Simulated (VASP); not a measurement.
Wanted: the native input for a VASP 6.6.1 run.

| Property | Result |
| --- | --- |
| Task | electric field gradients |
| Functional | PBE |
| Potentials or basis | VASP PAW PBE potentials, release 64 (Ti_sv) |
| Cutoff | 520 eV |
| k mesh | 15 × 15 × 15 |
| Occupations | fermi-dirac, width 0.05 eV |
| Spin | no spin polarisation |
| Dipole correction | no |
| Further INCAR settings | ALGO = Normal; EDIFF = 1e-08; NBANDS = 12 |

The structure of Ti lies in POSCAR:

```
Ti
1.0
    2.6404604533      0.0000000000      0.0000000000
    0.0000000000      2.6404604533      0.0000000000
    0.0000000000      0.0000000000      2.6404604533
Ti
1
Direct
    0.0000000000      0.0000000000      0.0000000000
```

This isn't the form of Ti at room conditions, which is hcp.

One way to write it, as run:

INCAR

```
ALGO     = Normal         # electronic algorithm
EDIFF    = 1E-8           # SCF threshold, eV
ENCUT    = 520            # plane-wave cutoff, eV
GGA      = PE             # functional
ISIF     = 2              # what is computed and relaxed
ISMEAR   = -1             # smearing method
LASPH    = True           # aspherical terms in the spheres
LCHARG   = False          # write CHGCAR
LEFG     = True         
LREAL    = False          # projectors in reciprocal space
LWAVE    = False          # write WAVECAR
NBANDS   = 12             # bands
NELM     = 80             # most SCF steps
PREC     = Accurate       # precision mode
SIGMA    = 0.05           # smearing width, eV
```

KPOINTS

```
k-points
0
Gamma
  15 15 15
```

Potentials or basis: VASP PAW PBE potentials, release 64 (Ti_sv).

Command:

```console
$ cat potpaw_PBE.64/Ti_sv/POTCAR > POTCAR
$ mpirun -np 1 vasp_std > vasp.out
```

Results of the run:

```yaml
Pressure: -0.1 GPa
Band_gap_on_the_k_mesh: zero (bands 6 and 7 overlap by 1.92 eV)
Largest_electric_field_gradient_by_atom: zero within the noise of the run
```

Wall time 38 s on 1 thread of Intel Xeon 8259CL, with other jobs on the host, peak memory 0.14 GiB.
